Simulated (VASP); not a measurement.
# ReF2 (Fm-3m) in VASP: single point with PBE

Aim: the single point of ReF2 with PBE.

Program: VASP 6.6.1. These are calculated values, not measurements. Logs are shortened: lines on timing, memory, paths and dates and some standing lists are left out, and cuts for length are marked.

## (1) The cell of the first run

Symmetry: Fm-3m, No. 225, cubic system. Conventional cell: a = 5.072 Å, b = 5.072 Å, c = 5.072 Å, α = 90.00°, β = 90.00°, γ = 90.00°. Within 2.9 Å of Re (site symmetry m-3m) lie 8 F at 2.20 Å. Within 2.9 Å of F (site symmetry -43m) lie 4 Re at 2.20 Å and 6 F at 2.54 Å.

## (2) Single point, PBE

POSCAR reads:

```
ReF2
1.0
    0.0000000000      2.5358110000      2.5358110000
    2.5358110000      0.0000000000      2.5358110000
    2.5358110000      2.5358110000      0.0000000000
Re F
1 2
Direct
    0.0000000000      0.0000000000      0.0000000000
    0.2500000000      0.2500000000      0.2500000000
    0.7500000000      0.7500000000      0.7500000000
```

INCAR.step1 reads:

```
SYSTEM = ReF2
PREC     = Accurate       ! precision mode
ENCUT    = 520            ! plane-wave cutoff, eV
EDIFF    = 1E-6           ! SCF threshold, eV
ISMEAR   = 0              ! smearing method
SIGMA    = 0.0533         ! smearing width, eV
LREAL    = .FALSE.        ! projectors in reciprocal space
LASPH    = .TRUE.         ! aspherical terms in the spheres
NELM     = 120            ! most SCF steps
ALGO     = Normal         ! electronic algorithm
ISIF     = 2              ! what is computed and relaxed
LWAVE    = .FALSE.        ! write WAVECAR
LCHARG   = .TRUE.         ! write CHGCAR
LMAXMIX  = 4              ! l up to which the mixer works
GGA      = PE             ! functional
NBANDS   = 18             ! bands
GGA_COMPAT= .FALSE.      
NEDOS    = 2001           ! points of the DOS
LORBIT   = 11             ! projections on sites
```

KPOINTS.step1 reads:

```
Automatic mesh
0
G
  11 11 11
  0 0 0
```

INCAR.step2 reads:

```
SYSTEM = ReF2
PREC     = Accurate       ! precision mode
ENCUT    = 520            ! plane-wave cutoff, eV
EDIFF    = 1E-6           ! SCF threshold, eV
ISMEAR   = -5             ! smearing method
SIGMA    = 0.0533         ! smearing width, eV
LREAL    = .FALSE.        ! projectors in reciprocal space
LASPH    = .TRUE.         ! aspherical terms in the spheres
NELM     = 120            ! most SCF steps
ALGO     = Normal         ! electronic algorithm
ISIF     = 2              ! what is computed and relaxed
LWAVE    = .FALSE.        ! write WAVECAR
LCHARG   = .FALSE.        ! write CHGCAR
LMAXMIX  = 4              ! l up to which the mixer works
GGA      = PE             ! functional
LORBIT   = 11             ! projections on sites
NBANDS   = 18             ! bands
NEDOS    = 2001           ! points of the DOS
ICHARG   = 11             ! starting density
GGA_COMPAT= .FALSE.
```

KPOINTS.step2 reads:

```
Automatic mesh
0
G
  17 17 17
  0 0 0
```

Potentials or basis: VASP PAW PBE potentials, release 64 (Re, F).

Launch:

```bash
$ cat potpaw_PBE.64/Re/POTCAR potpaw_PBE.64/F/POTCAR > POTCAR
$ cp INCAR.step1 INCAR
$ cp KPOINTS.step1 KPOINTS
$ mpirun -np 1 vasp_std > vasp.out
$ cp INCAR.step2 INCAR
$ cp KPOINTS.step2 KPOINTS
$ mpirun -np 1 vasp_std > vasp.out
```

OUTCAR:

```text
SYSTEM = ReF2
   PREC = Accurate
   ENCUT = 520
   EDIFF = 1E-6
   ISMEAR = -5
   LREAL = .FALSE.
   LASPH = .TRUE.
   NELM = 120
   ISIF = 2
   GGA = PE
   LORBIT = 11
   ICHARG = 11

 ion  position               nearest neighbor table
   1  0.000  0.000  0.000-   3 2.20   3 2.20   3 2.20   2 2.20   3 2.20   2 2.20   2 2.20   2 2.20

   2  0.250  0.250  0.250-   1 2.20   1 2.20   1 2.20   1 2.20
   3  0.750  0.750  0.750-   1 2.20   1 2.20   1 2.20   1 2.20

  LATTYP: Found a face centered cubic cell.
 ALAT       =     5.0716220000

  Lattice vectors:

 A1 = (   0.0000000000,   2.5358110000,   2.5358110000)
 A2 = (   2.5358110000,   0.0000000000,   2.5358110000)
 A3 = (   2.5358110000,   2.5358110000,   0.0000000000)

Analysis of symmetry for initial positions (statically):
=====================================================================
 Subroutine PRICEL returns:
 Original cell was already a primitive cell.

 Routine SETGRP: Setting up the symmetry group for a
 face centered cubic supercell.

 Subroutine GETGRP returns: Found 48 space group operations
 (whereof 48 operations were pure point group operations)
 out of a pool of 48 trial point group operations.

The static configuration has the point symmetry O_h .

Analysis of symmetry for dynamics (positions and initial velocities):
=====================================================================
 Subroutine PRICEL returns:
 Original cell was already a primitive cell.

 Routine SETGRP: Setting up the symmetry group for a
 face centered cubic supercell.

 Subroutine GETGRP returns: Found 48 space group operations
 (whereof 48 operations were pure point group operations)
 out of a pool of 48 trial point group operations.

The dynamic configuration has the point symmetry O_h .

 Subroutine INISYM returns: Found 48 space group operations
 (whereof 48 operations are pure point group operations),
 and found     1 'primitive' translations

----------------------------------------------------------------------------------------

                                     Primitive cell

  volume of cell :      32.6122

  direct lattice vectors                    reciprocal lattice vectors
     0.000000000  2.535811000  2.535811000    -0.197175578  0.197175578  0.197175578
     2.535811000  0.000000000  2.535811000     0.197175578 -0.197175578  0.197175578
     2.535811000  2.535811000  0.000000000     0.197175578  0.197175578 -0.197175578

  length of vectors
     3.586178308  3.586178308  3.586178308     0.341518119  0.341518119  0.341518119

  position of ions in fractional coordinates (direct lattice)
     0.000000000  0.000000000  0.000000000
     0.250000000  0.250000000  0.250000000
     0.750000000  0.750000000  0.750000000

  ion indices of the primitive-cell ions
   primitive index   ion index
                 1           1
                 2           2
                 3           3

----------------------------------------------------------------------------------------

 KPOINTS: Automatic mesh

Automatic generation of k-mesh.
 Grid dimensions read from file:
 generate k-points for:   17   17   17

 Generating k-lattice:

  Cartesian coordinates                     Fractional coordinates (reciprocal lattice)
    -0.011598563  0.011598563  0.011598563     0.058823529  0.000000000  0.000000000
     0.011598563 -0.011598563  0.011598563     0.000000000  0.058823529  0.000000000
     0.011598563  0.011598563 -0.011598563     0.000000000  0.000000000  0.058823529

  Length of vectors
     0.020089301  0.020089301  0.020089301

  Shift w.r.t. Gamma in fractional coordinates (k-lattice)
     0.000000000  0.000000000  0.000000000

 TETIRR: Found    693 inequivalent tetrahedra from    29478

 Subroutine IBZKPT returns following result:
 ===========================================

 Found    165 irreducible k-points:

 Following reciprocal coordinates:
            Coordinates               Weight
  0.000000  0.000000  0.000000      1.000000
  0.058824  0.000000  0.000000      8.000000
  0.117647  0.000000  0.000000      8.000000
  0.176471  0.000000  0.000000      8.000000
  0.235294  0.000000  0.000000      8.000000
  0.294118  0.000000  0.000000      8.000000
[... 16 lines left out ...]
 -0.176471  0.058824  0.000000     24.000000
 -0.117647  0.058824  0.000000     24.000000
 [... further k-points ...]
   k-points           NKPTS =    165   k-points in BZ     NKDIM =    165   number of bands    NBANDS=     18
   number of dos      NEDOS =   2001   number of ions     NIONS =      3
   total plane-waves  NPLWV =  21952
   dimension x,y,z NGX =    28 NGY =   28 NGZ =   28
   dimension x,y,z NGXF=    56 NGYF=   56 NGZF=   56
   ions per type =               1   2
   NGX,Y,Z   is equivalent  to a cutoff of  12.98, 12.98, 12.98 a.u.
   NGXF,Y,Z  is equivalent  to a cutoff of  25.96, 25.96, 25.96 a.u.
 SYSTEM =  ReF2
   PREC   = accura    normal or accurate (medium, high low for compatibility)
   ISTART =      0    job   : 0-new  1-cont  2-samecut
   ICHARG =     11    charge: 1-file 2-atom 10-const
   ISPIN  =      1    spin polarized calculation?
   LNONCOLLINEAR =      F non collinear calculations
   LSORBIT =      F    spin-orbit coupling
   LASPH  =      T    aspherical Exc in radial PAW
   ENCUT  =  520.0 eV  38.22 Ry    6.18 a.u.   6.67  6.67  6.67*2*pi/ulx,y,z
   NELM   =    120;   NELMIN=  2; NELMDL=  0     # of ELM steps
   EDIFF  = 0.1E-05   stopping-criterion for ELM
   LREAL  =      F    real-space projection
   EDIFFG = 0.1E-04   stopping-criterion for IOM
   NSW    =      0    number of steps for IOM
   IBRION =     -1    ionic relax: 0-MD 1-quasi-New 2-CG
   NFREE  =      0    steps in history (QN), initial steepest desc. (CG)
   ISIF   =      2    stress and relaxation
   ISYM   =      2    0-nonsym 1-usesym 2-fastsym
   POTIM  = 0.5000    time-step for ionic-motion
   TEBEG  =    0.0;   TEEND  =   0.0 temperature during run
   PSTRESS=    0.0 pullay stress
   NELECT =      21.0000    total number of electrons
   NUPDOWN=      -1.0000    fix difference up-down
   EMIN   =  10.00;   EMAX   =-10.00  energy-range for DOS
   EFERMI =   0.00;   METHOD = LEGACY
   ISMEAR =    -5;   SIGMA  =   0.05  broadening in eV -4-tet -1-fermi 0-gaus
   EFERMI_NEDOS =   21; number of points for ismear=-14 and -15
   IALGO  =     38    algorithm
   IMIX   =      4    mixing-type and parameters
     AMIX     =   0.40;   BMIX     =  1.00
     AMIX_MAG =   1.60;   BMIX_MAG =  1.00
  volume/ion in A,a.u.               =      10.87        73.36
  Fermi-wavevector in a.u.,A,eV,Ry     =   1.413691  2.671488 27.191532  1.998521
  Thomas-Fermi vector in A             =   2.535310
   LORBIT       =     11    0 simple, 1 ext, 2 COOP (PROOUT), +10 PAW based schemes
   GGA     = PE    functional components
   LHFCALC =     F    Hartree Fock is set to
   AEXX    =    0.0000 exact exchange contribution
   IVDW    =     0    specifies the selected vdW correction
   LEPSILON=     F    determine dielectric tensor
   LRPA    =     F    only Hartree local field effects (RPA)
 non-spin polarized calculation
 Fermi weights with tetrahedron method with Bloechl corrections
  energy-cutoff  :      520.00
  volume of cell :       32.61
 maximum number of plane-waves:       901

 number of electron      20.9999983 magnetization

 Free energy of the ion-electron system (eV)
  ---------------------------------------------------
  ext. energy  EPLUGINS =         0.00000000
  ---------------------------------------------------
  free energy    TOTEN  =       -15.73847348 eV

  energy without entropy =      -15.73847348  energy(sigma->0) =      -15.73847348

 E-fermi :   7.0894     XC(G=0): -11.9761

 val. band max:        7.0869873368   @ k =  -0.4706   0.3529   0.1176
 cond. band min:       7.0873905419   @ k =  -0.3529   0.0588   0.0000
 fundamental gap:      0.0004032051
 Fermi energy:         7.0894050445

 k-point     1 :       0.0000    0.0000    0.0000
  band No.  band energies     occupation
      1     -21.5193      2.00000
      2     -19.9564      2.00000
      3      -4.0794      2.00000
      4      -4.0794      2.00000
      5      -4.0793      2.00000
      6      -1.0078      2.00000
[... 10 lines left out ...]
     17      17.1493      0.00000
     18      22.7192      0.00000

 k-point     2 :       0.0588    0.0000    0.0000
  band No.  band energies     occupation
      1     -21.4996      2.00000
      2     -19.9723      2.00000
      3      -4.0552      2.00000
      4      -4.0551      2.00000
      5      -4.0262      2.00000
      6      -1.0895      2.00000
[... 10 lines left out ...]
     17      17.2398      0.00000
     18      23.1111      0.00000

 k-point     3 :       0.1176    0.0000    0.0000
  band No.  band energies     occupation
      1     -21.4428      2.00000
      2     -20.0183      2.00000
      3      -3.9846      2.00000
      4      -3.9845      2.00000
      5      -3.8732      2.00000
      6      -1.3102      2.00000
[... 10 lines left out ...]
     17      17.5053      0.00000
     18      24.0466      0.00000

 k-point     4 :       0.1765    0.0000    0.0000
  band No.  band energies     occupation
      1     -21.3545      2.00000
      2     -20.0881      2.00000
      3      -3.8743      2.00000
      4      -3.8742      2.00000
      5      -3.6396      2.00000
      6      -1.6140      2.00000
[... 375 lines left out ...]
      4      -3.6115      2.00000
      5      -3.1752      2.00000
      6      -2.1674      2.00000
[... 10 lines left out ...]
     17      18.9509      0.00000
     18      24.6715      0.00000

 k-point    23 :      -0.1765    0.0588    0.0000
  band No.  band energies     occupation
      1     -21.3048      2.00000
      2     -20.1264      2.00000
      3      -3.8818      2.00000
      4      -3.7710      2.00000
      5      -3.4741      2.00000
      6      -1.8478      2.00000
[... 10 lines left out ...]
     17      18.3306      0.00000
     18      25.1290      0.00000

 k-point    24 :      -0.1176    0.0588    0.0000
  band No.  band energies     occupation
      1     -21.4007      2.00000
      2     -20.0519      2.00000
      3      -3.9791      2.00000
      4      -3.9061      2.00000
      5      -3.7353      2.00000
      6      -1.5287      2.00000
[... 10 lines left out ...]
     17      17.8135      0.00000
     18      24.6391      0.00000

 [... further k-points ...]

------------------------ aborting loop because EDIFF is reached ----------------------------------------

  FORCE on cell =-STRESS in cart. coord.  units (eV):
  Direction    XX          YY          ZZ          XY          YZ          ZX
  --------------------------------------------------------------------------------------
  -------------------------------------------------------------------------------------
  Total        4.6575445      4.6575445      4.6575445      0.0000000      0.0000000      0.0000000
  in kB      228.8162991    228.8162991    228.8162991      0.0000000      0.0000000      0.0000000
  external PRESSURE =     228.8162991 kB  Pullay stress =       0.0000000 kB

 VOLUME and BASIS-vectors are now :
 -----------------------------------------------------------------------------
  energy-cutoff  :      520.00
  volume of cell :       32.61
      direct lattice vectors                 reciprocal lattice vectors
     0.000000000  2.535811000  2.535811000    -0.197175578  0.197175578  0.197175578
     2.535811000  0.000000000  2.535811000     0.197175578 -0.197175578  0.197175578
     2.535811000  2.535811000  0.000000000     0.197175578  0.197175578 -0.197175578

 POSITION                                       TOTAL-FORCE (eV/Angst)
 -----------------------------------------------------------------------------------
      0.00000      0.00000      0.00000        -0.000000     -0.000000     -0.000000
      1.26791      1.26791      1.26791         0.000000      0.000000     -0.000000
      3.80372      3.80372      3.80372        -0.000000     -0.000000      0.000000
 -----------------------------------------------------------------------------------
    total drift:                                0.000000      0.000000      0.000000

  FREE ENERGIE OF THE ION-ELECTRON SYSTEM (eV)
  ---------------------------------------------------
  free  energy   TOTEN  =       -15.7384734835 eV

  energy  without entropy=      -15.7384734835  energy(sigma->0) =      -15.73847348

 total charge

# of ion       s       p       d       tot
------------------------------------------
    1        0.302   0.309   4.962   5.573
    2        1.757   4.323   0.000   6.080
    3        1.757   4.323   0.000   6.080
--------------------------------------------------
tot          3.816   8.956   4.962  17.734
```

Wall time 79 s (1 thread of Intel Xeon (Emerald Rapids), shared host); peak memory 0.22 GiB.

What came out:

- Valence electrons inside the program's atomic spheres: Re 5.57; F 6.08

Caveat: spin-orbit coupling is left out, which moves the levels of the heavy elements; an odd number of electrons without spin polarisation forces a metal; a magnetic or distorted state may lie lower.
